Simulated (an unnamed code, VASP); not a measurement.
## GaN in VASP and in the unnamed code

File INCAR:

```
  PREC = Accurate
  ENCUT = 640
  EDIFF = 1E-6
  ISMEAR = 0
  SIGMA = 0.05
  LREAL = F
  LASPH = T
  NELM = 300
  ALGO = Normal
  ISIF = 2
  LWAVE = F
  LCHARG = F
  LDIPOL = T
  IDIPOL = 3
  DIPOL = 0.5 0.5 0.500
  GGA = PE
  NBANDS = 76
  GGA_COMPAT = F
  NELMDL = -8
  AMIX = 0.1
  BMIX = 1E-4
  AMIX_MAG = 0.4
  BMIX_MAG = 1E-4
  KPAR = 4
```

File KPOINTS:

```
regular mesh
0
Gamma
  9 9 1
```

The input POSCAR:

```
GaN
1.0
    3.2162589223      0.0000000000      0.0000000000
   -1.6081294611      2.7853619318      0.0000000000
    0.0000000000      0.0000000000     31.4129025838
N Ga
7 7
Direct
    0.0000000000      0.0000000000      0.2387553961
    0.3333333333      0.6666666667      0.3223536694
    0.6666666667      0.3333333333      0.4059519426
    0.0000000000      0.0000000000      0.4895502158
    0.3333333333      0.6666666667      0.5731484891
    0.6666666667      0.3333333333      0.6567467623
    0.0000000000      0.0000000000      0.7403450356
    0.3333333333      0.6666666667      0.2596549644
    0.6666666667      0.3333333333      0.3432532377
    0.0000000000      0.0000000000      0.4268515109
    0.3333333333      0.6666666667      0.5104497842
    0.6666666667      0.3333333333      0.5940480574
    0.0000000000      0.0000000000      0.6776463306
    0.3333333333      0.6666666667      0.7612446039
```

Input for the unnamed code:

```yaml
crystal:
  lattice:
    - [3.2162589223, 0.0, 0.0]
    - [-1.6081294611, 2.7853619318, 0.0]
    - [0.0, 0.0, 31.4129025838]
  atoms:
    - { symbol: "N", position: [0.0, 0.0, 0.2387553961] }
    - { symbol: Ga, position: [0.3333333333, 0.6666666667, 0.2596549644] }
    - { symbol: "N", position: [0.3333333333, 0.6666666667, 0.3223536694] }
    - { symbol: Ga, position: [0.6666666667, 0.3333333333, 0.3432532377] }
    - { symbol: "N", position: [0.6666666667, 0.3333333333, 0.4059519426] }
    - { symbol: Ga, position: [0.0, 0.0, 0.4268515109] }
    - { symbol: "N", position: [0.0, 0.0, 0.4895502158] }
    - { symbol: Ga, position: [0.3333333333, 0.6666666667, 0.5104497842] }
    - { symbol: "N", position: [0.3333333333, 0.6666666667, 0.5731484891] }
    - { symbol: Ga, position: [0.6666666667, 0.3333333333, 0.5940480574] }
    - { symbol: "N", position: [0.6666666667, 0.3333333333, 0.6567467623] }
    - { symbol: Ga, position: [0.0, 0.0, 0.6776463306] }
    - { symbol: "N", position: [0.0, 0.0, 0.7403450356] }
    - { symbol: Ga, position: [0.3333333333, 0.6666666667, 0.7612446039] }
basis:
  ecutwfc: 420
kpoints:
  mp_grid: { grid: [9, 9, 1] }
hamiltonian:
  xc: pbe
scf:
  occupations: { method: gaussian, width: 0.05 }
output:
  forces: true
  stress: true
  eigenvalues: true
  write_density: true
  write_potential: true
  elf: true
  volumetric_format: npy
efield:
  axis: 3
  dipole_correction: true
  ramp_width: 0.04
```

Alike in both runs: task single point; functional PBE; k mesh 9 × 9 × 1; occupations gaussian, width 0.05 eV; no spin polarisation.

|  | VASP | unnamed code |
| --- | --- | --- |
| version | VASP 6.6.1 | unnamed code |
| potentials or method | VASP PAW PBE potentials, release 64 (N, Ga_d) | scalar-relativistic, plane waves, PAW |
| plane-wave cutoff (eV) | 640 | 420 |
| valence electrons in the cell | 126 | 126 |

```csv
,VASP,unnamed code,unnamed code less VASP
gap on the k mesh at the Fermi level (eV),none,none,-
rms of the force components (eV/Å),0.434,0.433,-0.0009
```

A gap of «none» marks a metal or a gap that the smearing closes. With one functional, cell and mesh, what is left measures potentials, basis and numerics. The unnamed code's warnings: xc potential rough in thin density.

How long it took:

- unnamed code: 73 s of wall time on 1 thread of an Intel Xeon Platinum 8259CL (Skylake/Cascade Lake), started by `dft run input.yaml --threads 1 --pin off --max-ram 2560MiB --backend cpu --events-out ev --progress --plain --runs-dir out`.

Each run was timed once on a shared host, so it is rough. A run may also have computed things that aren't shown. The unnamed code was a development build.
